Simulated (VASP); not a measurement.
Runs of VASP 6.6.1 on WSe2. The structure is that of space group P6_3/mmc (No. 194), or close to it. The cells are those of the table. 

```tsv
cell	gap on the mesh (eV)	pressure (GPa)	largest force (eV/Å)
a = 3.279, b = 3.279, c = 12.980 Å, angles 90.0, 90.0, 120.0°, 6 atoms	0.94	-2.0	0.35
a = 3.328, b = 3.328, c = 12.597 Å, angles 90.0, 90.0, 120.0°, 6 atoms	0.84	-1.2	0.14
a = 3.377, b = 3.377, c = 12.405 Å, angles 90.0, 90.0, 120.0°, 6 atoms	0.68	-2.5	0.24
a = 3.328, b = 3.328, c = 12.405 Å, angles 90.0, 90.0, 120.0°, 6 atoms	0.79	(a)	0.56
a = 3.279, b = 3.279, c = 13.172 Å, angles 90.0, 90.0, 120.0°, 6 atoms	0.95	(b)	0.73
```

Alike in all rows: task single point; level PBE+D3(BJ); potentials or basis VASP PAW PBE potentials, release 64 (W_sv, Se); no spin polarisation; k mesh 12 × 12 × 2; cutoff (eV) 520; smearing gaussian 0.05 eV.

Problem. Estimate the missing entries.

Solution. (a) 1.3; (b) -4.1.

Caveats: spin-orbit coupling is left out, which moves the levels of the heavy elements; the stress differs along the axes, from -5 to 3 GPa (at least some runs); the stress differs along the axes, from -1 to 6 GPa (at least some runs); the stress differs along the axes, from -8 to -2 GPa (at least some runs).

A k mesh can miss the band edges, and the runs leave out spin-orbit coupling on Se, W.

Cost: 5 timed runs behind this (PBE+D3(BJ) single point; inputs of 6 atoms) needed 2.1 to 3 min of wall time each (median 2.8 min), on one MPI rank of Intel Xeon Platinum 8259CL (Skylake/Cascade Lake). Launch command: `mpirun -np 1 vasp_std > vasp.out`. The hosts were shared, so the times are rough.
